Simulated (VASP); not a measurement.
Here is a VASP 6.6.1 calculation.

INCAR

```
SYSTEM = ZnO
PREC = Accurate
ENCUT = 520
EDIFF = 1E-6
ISMEAR = 0
SIGMA = 0.02
LREAL = .False.
LASPH = .True.
NELM = 100
ALGO = Normal
ISIF = 2
LWAVE = .False.
LCHARG = .False.
GGA = PE
NBANDS = 26
```

The input KPOINTS:

```
Automatic mesh
0
Gamma
  12 12 6
  0 0 0
```

POSCAR

```
ZnO
1.0
    3.2794963785      0.0000000000      0.0000000000
   -1.6397481892      2.8401271754      0.0000000000
    0.0000000000      0.0000000000      5.2933196432
Zn O
2 2
Direct
    0.3333333333      0.6666666667      0.4999697864
    0.6666666667      0.3333333333     -0.0000302136
    0.6666666667      0.3333333333      0.3790402136
    0.3333333333      0.6666666667      0.8790402136
```

Potentials or basis: VASP PAW PBE potentials, release 64 (Zn, O).

The run is started by

```sh
$ cat potpaw_PBE.64/Zn/POTCAR potpaw_PBE.64/O/POTCAR > POTCAR
$ mpirun -np 1 vasp_std > vasp.out
```

(1) Estimate the pressure.

(2) Predict the band gap on the k mesh.

Answers

(1) 0.9 GPa.

(2) 0.73 eV.

Caveat: semilocal functionals underestimate gaps, and a narrow one can read as zero.

**The experiment to reproduce.**

From “Electronic structure of alkaline earth and post-transition metal oxides”, 2009, arxiv:0908.1581, for a bulk crystal of ZnO: band gap 3.37 eV.

A measured gap of ZnO is 3.37 eV (quoted in “Electronic structure of alkaline earth and post-transition metal oxides”, 2009, arxiv:0908.1581); the calculated 0.73 eV misses it by -2.64 eV. So large a miss can be the level of theory's own, or it may mean another phase, state or a wrong row. The value is that of PBE, without temperature or zero-point motion. Semilocal functionals fall short of measured gaps as a rule.

Time and hardware: the PBE single point behind this (4 atoms in its input) took 29 s (wall time) on one MPI rank of Intel Xeon 6975P-C (Granite Rapids). The host was shared, so the time is rough.
